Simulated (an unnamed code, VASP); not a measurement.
ZnS: VASP beside the unnamed code

```
CELL_PARAMETERS angstrom
3.81100 0.00000 0.00000
-1.90550 3.30042 0.00000
0.00000 0.00000 6.23400
ATOMIC_POSITIONS crystal
Zn 0.20163 0.57026 0.03609
Zn 0.66667 0.33333 0.50000
S 0.33333 0.66667 0.38500
S 0.66667 0.33333 0.88500
```

Alike in both runs: task single point; functional r2SCAN; k mesh 6 × 6 × 4; occupations gaussian, width 0.05 eV; no spin polarisation.

|  | VASP | unnamed code |
| --- | --- | --- |
| version | VASP 6.6.1 | unnamed code |
| potentials or method | VASP PAW PBE potentials, release 64 (Zn, S) | scalar-relativistic, plane waves, PAW |
| plane-wave cutoff (eV) | 520 | 500 |
| valence electrons in the cell | 36 | 36 |

VASP gave:

```
gap on the k mesh at the Fermi level (eV)                     : 2.35
least direct gap on the mesh (eV)                             : 2.35
pressure (GPa)                                                : 4.3
traceless stress, the component that is largest in VASP (GPa) : 5.99
rms of the force components (eV/Å)                            : 1.593
```

What did the unnamed code give for the same quantities?

gap on the k mesh at the Fermi level (eV): 2.35; least direct gap on the mesh (eV): 2.35; pressure (GPa): 4.2; traceless stress, the component that is largest in VASP (GPa): 5.92; rms of the force components (eV/Å): 1.572.

VASP's potentials were made for PBE, not for r2SCAN. Atom by atom the forces differ by 0.022 eV/Å (rms over components). With one functional, cell and mesh, what is left measures potentials, basis and numerics.

Cost of the runs:

- unnamed code: 14 s of wall time on 1 thread of an Intel Xeon 6975P-C (Granite Rapids), started by `dft run input.yaml --threads 1 --pin off --max-ram 2560MiB --backend cpu --events-out ev --progress --plain --runs-dir out`.

Each time is that of a single run on a shared host, so it is rough. A run may also have computed things that aren't shown. The unnamed code was a development build.
